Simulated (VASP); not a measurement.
Here is a VASP 6.6.1 calculation.

Contents of INCAR:

```
SYSTEM = KF
ALGO = Normal
EDIFF = 1E-7
ENCUT = 520
GGA = PE
ISIF = 2
ISMEAR = 0
LASPH = .True.
LCHARG = .False.
LREAL = .False.
LWAVE = .False.
NBANDS = 15
NELM = 80
PREC = Accurate
SIGMA = 0.05
```

File KPOINTS:

```
k-points
0
Gamma
  8 8 8
  0 0 0
```

Contents of POSCAR:

```
KF
1.0
    0.0000000000      2.7105354767      3.1171157982
    2.6631011059      0.0000000000      3.1171157982
    2.6631011059      2.7105354767      0.0000000000
K F
1 1
Direct
    0.0000000000      0.0000000000      0.0000000000
    0.5000000000      0.5000000000      0.5000000000
```

Potentials or basis: VASP PAW PBE potentials, release 64 (K_sv, F).

Launch:

```console
$ cat potpaw_PBE.64/K_sv/POTCAR potpaw_PBE.64/F/POTCAR > POTCAR
$ mpirun -np 1 vasp_std > vasp.out
```

Question: Predict the band gap on the k mesh.

Answer: 5.30 eV.

Question: Predict the pressure.

Answer: -1.7 GPa.

Stress tensor (GPa, compression positive):
```
-0.52  0.00  0.00
 0.00 -1.25  0.00
 0.00  0.00 -3.20
```

Caveat: the cell differs from its parent crystal (normal strain along x -0.0175, normal strain along z +0.1500). A k mesh can miss the band edges.

The PBE single point behind this (2 atoms in its input) needed 74 s on one MPI rank of Intel Xeon Platinum 8259CL (Skylake/Cascade Lake). The host was shared with other jobs, which can slow a run.
